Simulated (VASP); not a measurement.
# RaTe in VASP: a series of runs

Runs on RaTe. Level: PBE. Tasks: single point.

All numbers are computed with VASP 6.6.1; they aren't measurements. Logs are shortened: lines on timing, memory, paths and dates and some standing lists are left out, and cuts for length are marked.

## (1) The cell of the first run

Symmetry: F-43m, No. 216, cubic system. Conventional cell: a = 8.188 Å, b = 8.188 Å, c = 8.188 Å, α = 90.00°, β = 90.00°, γ = 90.00°. Ra (site symmetry -43m) has 4 Te at 3.55 Å within 4.7 Å. Te (site symmetry -43m) has 4 Ra at 3.55 Å within 4.7 Å.

## (2) Single point, PBE

INCAR reads:

```
ALGO = Normal ; EDIFF = 1E-6
ENCUT = 520 ; GGA = PE
ISIF = 2 ; ISMEAR = 0
LASPH = True ; LCHARG = False
LREAL = False ; LWAVE = False
NBANDS = 15 ; NELM = 100
PREC = Accurate ; SIGMA = 0.05
```

KPOINTS reads:

```
k-points
0
Gamma
  8 8 8
```

POSCAR reads:

```
RaTe
1.0
    0.0000000000      4.0938541671      4.0938541671
    4.0938541671      0.0000000000      4.0938541671
    4.0938541671      4.0938541671      0.0000000000
Ra Te
1 1
Direct
    0.0000000000      0.0000000000      0.0000000000
    0.2500000000      0.2500000000      0.2500000000
```

Potentials or basis: VASP PAW PBE potentials, release 64 (Ra_sv, Te).

On the command line:

```
cat potpaw_PBE.64/Ra_sv/POTCAR potpaw_PBE.64/Te/POTCAR > POTCAR
mpirun -np 1 vasp_std > vasp.out
```

OUTCAR:

```text
EDIFF = 1E-6
   ENCUT = 520
   GGA = PE
   ISIF = 2
   ISMEAR = 0
   LASPH = True
   LREAL = False
   NELM = 100
   PREC = Accurate

 ion  position               nearest neighbor table
   1  0.000  0.000  0.000-   2 3.55   2 3.55   2 3.55   2 3.55
   2  0.250  0.250  0.250-   1 3.55   1 3.55   1 3.55   1 3.55

  LATTYP: Found a face centered cubic cell.
 ALAT       =     8.1877083342

  Lattice vectors:

 A1 = (   0.0000000000,   4.0938541671,   4.0938541671)
 A2 = (   4.0938541671,   0.0000000000,   4.0938541671)
 A3 = (   4.0938541671,   4.0938541671,   0.0000000000)

Analysis of symmetry for initial positions (statically):
=====================================================================
 Subroutine PRICEL returns:
 Original cell was already a primitive cell.

 Routine SETGRP: Setting up the symmetry group for a
 face centered cubic supercell.

 Subroutine GETGRP returns: Found 24 space group operations
 (whereof 24 operations were pure point group operations)
 out of a pool of 48 trial point group operations.

The static configuration has the point symmetry T_d .

Analysis of symmetry for dynamics (positions and initial velocities):
=====================================================================
 Subroutine PRICEL returns:
 Original cell was already a primitive cell.

 Routine SETGRP: Setting up the symmetry group for a
 face centered cubic supercell.

 Subroutine GETGRP returns: Found 24 space group operations
 (whereof 24 operations were pure point group operations)
 out of a pool of 48 trial point group operations.

The dynamic configuration has the point symmetry T_d .

 Subroutine INISYM returns: Found 24 space group operations
 (whereof 24 operations are pure point group operations),
 and found     1 'primitive' translations

----------------------------------------------------------------------------------------

                                     Primitive cell

  volume of cell :     137.2231

  direct lattice vectors                    reciprocal lattice vectors
     0.000000000  4.093854167  4.093854167    -0.122134297  0.122134297  0.122134297
     4.093854167  0.000000000  4.093854167     0.122134297 -0.122134297  0.122134297
     4.093854167  4.093854167  0.000000000     0.122134297  0.122134297 -0.122134297

  length of vectors
     5.789584085  5.789584085  5.789584085     0.211542807  0.211542807  0.211542807

  position of ions in fractional coordinates (direct lattice)
     0.000000000  0.000000000  0.000000000
     0.250000000  0.250000000  0.250000000

  ion indices of the primitive-cell ions
   primitive index   ion index
                 1           1
                 2           2

----------------------------------------------------------------------------------------

 KPOINTS: k-points

Automatic generation of k-mesh.
 Grid dimensions read from file:
 generate k-points for:    8    8    8

 Generating k-lattice:

  Cartesian coordinates                     Fractional coordinates (reciprocal lattice)
    -0.015266787  0.015266787  0.015266787     0.125000000  0.000000000  0.000000000
     0.015266787 -0.015266787  0.015266787     0.000000000  0.125000000  0.000000000
     0.015266787  0.015266787 -0.015266787     0.000000000  0.000000000  0.125000000

  Length of vectors
     0.026442851  0.026442851  0.026442851

  Shift w.r.t. Gamma in fractional coordinates (k-lattice)
     0.000000000  0.000000000  0.000000000

 Subroutine IBZKPT returns following result:
 ===========================================

 Found     29 irreducible k-points:

 Following reciprocal coordinates:
            Coordinates               Weight
  0.000000  0.000000  0.000000      1.000000
  0.125000  0.000000  0.000000      8.000000
  0.250000  0.000000  0.000000      8.000000
  0.375000  0.000000  0.000000      8.000000
  0.500000  0.000000  0.000000      4.000000
  0.125000  0.125000  0.000000      6.000000
[... 16 lines left out ...]
  0.500000  0.250000  0.125000     48.000000
 -0.375000  0.250000  0.125000     24.000000
 [... further k-points ...]
   k-points           NKPTS =     29   k-points in BZ     NKDIM =     29   number of bands    NBANDS=     15
   number of dos      NEDOS =    301   number of ions     NIONS =      2
   total plane-waves  NPLWV = 110592
   dimension x,y,z NGX =    48 NGY =   48 NGZ =   48
   dimension x,y,z NGXF=    96 NGYF=   96 NGZF=   96
   ions per type =               1   1
   NGX,Y,Z   is equivalent  to a cutoff of  13.78, 13.78, 13.78 a.u.
   NGXF,Y,Z  is equivalent  to a cutoff of  27.57, 27.57, 27.57 a.u.
 SYSTEM =  unknown system
   PREC   = accura    normal or accurate (medium, high low for compatibility)
   ISTART =      0    job   : 0-new  1-cont  2-samecut
   ICHARG =      2    charge: 1-file 2-atom 10-const
   ISPIN  =      1    spin polarized calculation?
   LNONCOLLINEAR =      F non collinear calculations
   LSORBIT =      F    spin-orbit coupling
   LASPH  =      T    aspherical Exc in radial PAW
   ENCUT  =  520.0 eV  38.22 Ry    6.18 a.u.  10.76 10.76 10.76*2*pi/ulx,y,z
   NELM   =    100;   NELMIN=  2; NELMDL= -5     # of ELM steps
   EDIFF  = 0.1E-05   stopping-criterion for ELM
   LREAL  =      F    real-space projection
   EDIFFG = 0.1E-04   stopping-criterion for IOM
   NSW    =      0    number of steps for IOM
   IBRION =     -1    ionic relax: 0-MD 1-quasi-New 2-CG
   NFREE  =      0    steps in history (QN), initial steepest desc. (CG)
   ISIF   =      2    stress and relaxation
   ISYM   =      2    0-nonsym 1-usesym 2-fastsym
   POTIM  = 0.5000    time-step for ionic-motion
   TEBEG  =    0.0;   TEEND  =   0.0 temperature during run
   PSTRESS=    0.0 pullay stress
   NELECT =      16.0000    total number of electrons
   NUPDOWN=      -1.0000    fix difference up-down
   EMIN   =  10.00;   EMAX   =-10.00  energy-range for DOS
[... 5 lines left out ...]
     AMIX     =   0.40;   BMIX     =  1.00
     AMIX_MAG =   1.60;   BMIX_MAG =  1.00
  volume/ion in A,a.u.               =      68.61       463.01
  Fermi-wavevector in a.u.,A,eV,Ry     =   0.799784  1.511372  8.703017  0.639654
  Thomas-Fermi vector in A             =   1.906954
   LORBIT       =      0    0 simple, 1 ext, 2 COOP (PROOUT), +10 PAW based schemes
   GGA     = PE    functional components
   LHFCALC =     F    Hartree Fock is set to
   AEXX    =    0.0000 exact exchange contribution
   IVDW    =     0    specifies the selected vdW correction
   LEPSILON=     F    determine dielectric tensor
   LRPA    =     F    only Hartree local field effects (RPA)
 non-spin polarized calculation
 Gauss-broadening in eV      SIGMA  =   0.05
  energy-cutoff  :      520.00
  volume of cell :      137.22
 maximum number of plane-waves:      3716
 NGX is ok and might be reduce to    48
   NGX = 21   NGY = 21   NGZ = 21

 number of electron      15.9999999 magnetization

 Free energy of the ion-electron system (eV)
  ---------------------------------------------------
  ext. energy  EPLUGINS =         0.00000000
  ---------------------------------------------------
  free energy    TOTEN  =        -7.32327186 eV

  energy without entropy =       -7.32327186  energy(sigma->0) =       -7.32327186

 E-fermi :   0.5202     XC(G=0):  -6.4544

 val. band max:        0.2980404196   @ k =  -0.2500   0.5000   0.2500
 cond. band min:       2.3283492261   @ k =   0.0000   0.0000   0.0000
 fundamental gap:      2.0303088065
 Fermi energy:         0.5201961323

 k-point     1 :       0.0000    0.0000    0.0000
  band No.  band energies     occupation
      1     -28.7581      2.00000
      2     -10.4721      2.00000
      3     -10.4721      2.00000
      4     -10.4721      2.00000
      5      -8.4118      2.00000
      6      -0.0988      2.00000
      7      -0.0988      2.00000
      8      -0.0988      2.00000
      9       2.3283      0.00000
     10       4.6328      0.00000
     11       4.6328      0.00000
     12       6.1258      0.00000
     13       6.1258      0.00000
     14       6.1258      0.00000
     15       7.9564      0.00000

 k-point     2 :       0.1250    0.0000    0.0000
  band No.  band energies     occupation
      1     -28.7580      2.00000
      2     -10.5082      2.00000
      3     -10.4743      2.00000
      4     -10.4743      2.00000
      5      -8.3614      2.00000
      6      -0.1955      2.00000
      7      -0.0732      2.00000
      8      -0.0732      2.00000
      9       2.6396      0.00000
     10       4.5310      0.00000
     11       4.5310      0.00000
     12       5.9926      0.00000
     13       6.3846      0.00000
     14       6.3846      0.00000
     15       7.0531      0.00000

 k-point     3 :       0.2500    0.0000    0.0000
  band No.  band energies     occupation
      1     -28.7576      2.00000
      2     -10.5889      2.00000
      3     -10.4797      2.00000
      4     -10.4797      2.00000
      5      -8.2466      2.00000
      6      -0.3398      2.00000
      7      -0.0132      2.00000
      8      -0.0132      2.00000
      9       3.3236      0.00000
     10       4.4481      0.00000
     11       4.4481      0.00000
     12       5.6221      0.00000
     13       6.0596      0.00000
     14       6.5286      0.00000
     15       6.5286      0.00000
[... 343 lines left out ...]
 k-point    23 :       0.5000    0.2500    0.1250
  band No.  band energies     occupation
      1     -28.7569      2.00000
      2     -10.6782      2.00000
      3     -10.5095      2.00000
      4     -10.4922      2.00000
      5      -8.0788      2.00000
      6      -0.4275      2.00000
      7       0.0146      2.00000
      8       0.1355      2.00000
      9       3.7620      0.00000
     10       4.2425      0.00000
     11       4.8520      0.00000
     12       5.0200      0.00000
     13       5.9136      0.00000
     14       6.3956      0.00000
     15       6.8405      0.00000

 k-point    24 :      -0.3750    0.2500    0.1250
  band No.  band energies     occupation
      1     -28.7567      2.00000
      2     -10.6975      2.00000
      3     -10.5138      2.00000
      4     -10.4951      2.00000
      5      -8.0448      2.00000
      6      -0.3882      2.00000
      7      -0.0210      2.00000
      8       0.1626      2.00000
      9       3.6829      0.00000
     10       4.2887      0.00000
     11       4.7857      0.00000
     12       5.1703      0.00000
     13       5.8843      0.00000
     14       6.2143      0.00000
     15       7.1913      0.00000

 [... further k-points ...]

------------------------ aborting loop because EDIFF is reached ----------------------------------------

  FORCE on cell =-STRESS in cart. coord.  units (eV):
  Direction    XX          YY          ZZ          XY          YZ          ZX
  --------------------------------------------------------------------------------------
  -------------------------------------------------------------------------------------
  Total       -0.7193597     -0.7193597     -0.7193597      0.0000000      0.0000000      0.0000000
  in kB       -8.3990385     -8.3990385     -8.3990385      0.0000000      0.0000000      0.0000000
  external PRESSURE =      -8.3990385 kB  Pullay stress =       0.0000000 kB

 VOLUME and BASIS-vectors are now :
 -----------------------------------------------------------------------------
  energy-cutoff  :      520.00
  volume of cell :      137.22
      direct lattice vectors                 reciprocal lattice vectors
     0.000000000  4.093854167  4.093854167    -0.122134297  0.122134297  0.122134297
     4.093854167  0.000000000  4.093854167     0.122134297 -0.122134297  0.122134297
     4.093854167  4.093854167  0.000000000     0.122134297  0.122134297 -0.122134297

 POSITION                                       TOTAL-FORCE (eV/Angst)
 -----------------------------------------------------------------------------------
      0.00000      0.00000      0.00000         0.000000      0.000000      0.000000
      2.04693      2.04693      2.04693        -0.000000     -0.000000     -0.000000
 -----------------------------------------------------------------------------------
    total drift:                                0.000000      0.000000      0.000000

  FREE ENERGIE OF THE ION-ELECTRON SYSTEM (eV)
  ---------------------------------------------------
  free  energy   TOTEN  =        -7.3232718639 eV

  energy  without entropy=       -7.3232718639  energy(sigma->0) =       -7.32327186
```

Wall time 58 s (1 thread of Intel Xeon Platinum 8375C at 2.90GHz (Ice Lake), shared host); peak memory 0.36 GiB.

Results:

* Free energy: -7.3233 eV
* Pressure: -0.8 GPa
* Band gap on the k mesh: 2.03 eV (least direct gap 2.43 eV)

Levels at points of the mesh, in eV from the valence-band top:
```tsv
k point	band 5	band 6	band 7	band 8	band 9	band 10	band 11	band 12
(0.00, 0.00, 0.00)	-8.71	-0.40	-0.40	-0.40	2.03	4.33	4.33	5.83
(0.50, 0.00, 0.00)	-8.40	-0.70	-0.23	-0.23	3.91	3.98	4.45	4.45
(0.50, 0.50, 0.00)	-8.29	-0.98	0.00	0.00	3.02	3.76	5.20	5.20
```

Caveat: spin-orbit coupling is left out, which moves the levels of the heavy elements. A k mesh can miss the band edges.

(Continued in part 2 of 2.)
